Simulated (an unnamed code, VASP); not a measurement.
# Two plane-wave programs on SiC

The input INCAR:

```
SYSTEM = SiC
ALGO = Normal
EDIFF = 1E-7
ENCUT = 520
GGA = PE
ISIF = 2
ISMEAR = -1
LASPH = .True.
LCHARG = .False.
LREAL = .False.
LWAVE = .False.
NBANDS = 26
NELM = 100
PREC = Accurate
SIGMA = 0.02
```

The input KPOINTS:

```
k-points
0
Gamma
  8 5 5
  0 0 0
```

File POSCAR:

```
SiC
1.0
   -1.5459590695      2.6776796548      0.0000000000
    0.0000000000      0.0000000000      5.0742764844
    4.6378772085      2.6776796548      0.0000000000
Si C
4 4
Direct
    0.5000000000      0.0000818710      0.1666666670
    0.0000000000      0.0000818710      0.6666666670
    0.0000000000      0.5000818710      0.3333333330
    0.5000000000      0.5000818710      0.8333333330
    0.5000000000      0.3759181290      0.1666666670
    0.0000000000      0.3759181290      0.6666666670
    0.0000000000      0.8759181290      0.3333333330
    0.5000000000      0.8759181290      0.8333333330
```

Input for the unnamed code:

```yaml
crystal:
  lattice:
    - [-1.5459590695, 2.6776796548, 0.0]
    - [0.0, 0.0, 5.0742764844]
    - [4.6378772085, 2.6776796548, 0.0]
  atoms:
    - { symbol: Si, position: [0.5, 8.1871e-05, 0.166666667] }
    - { symbol: Si, position: [0.0, 8.1871e-05, 0.666666667] }
    - { symbol: Si, position: [0.0, 0.500081871, 0.333333333] }
    - { symbol: Si, position: [0.5, 0.500081871, 0.833333333] }
    - { symbol: C, position: [0.5, 0.375918129, 0.166666667] }
    - { symbol: C, position: [0.0, 0.375918129, 0.666666667] }
    - { symbol: C, position: [0.0, 0.875918129, 0.333333333] }
    - { symbol: C, position: [0.5, 0.875918129, 0.833333333] }
kpoints:
  mp_grid: { grid: [8, 5, 5] }
scf:
  occupations: { method: fermi_dirac, width: 0.02 }
hamiltonian:
  xc: pbe
  pseudopotentials: { kind: paw }
output:
  forces: true
  stress: true
  eigenvalues: true
```

Alike in both runs: task single point; functional PBE; k mesh 8 × 5 × 5; occupations fermi-dirac, width 0.02 eV; no spin polarisation.

|  | VASP | unnamed code |
| --- | --- | --- |
| version | VASP 6.6.1 | unnamed code |
| potentials or method | VASP PAW PBE potentials, release 64 (Si, C) | PAW with the unnamed code's default frozen-core files, scalar-relativistic |
| plane-wave cutoff (eV) | 520 | 420 |
| valence electrons in the cell | 32 | 32 |

|  | VASP | unnamed code | unnamed code less VASP |
| --- | --- | --- | --- |
| gap on the k mesh at the Fermi level (eV) | 2.36 | 2.37 | +0.004 |
| pressure (GPa) | 0.0 | 0.0 | +0.05 |

With one functional, cell and mesh, what is left measures potentials, basis and numerics.

Run times:

|  | unnamed code | VASP |
| --- | --- | --- |
| wall time | 4.2 s | not given |
| run on | 1 thread | 1 core |
| processor | Intel Xeon 6975P-C (Granite Rapids) | Intel Xeon 6975P-C (Granite Rapids) |
| launch command | `dft run input.yaml --threads 1 --pin off --max-ram 3584MiB --backend cpu --events-out ev --progress --plain --runs-dir out` | `mpirun -np 1 vasp_std > vasp.out` |

Each time is that of a single run on a shared host, so it is rough. A time includes anything else that the run computed. The unnamed code was a development build. These times show the scale of the cost.
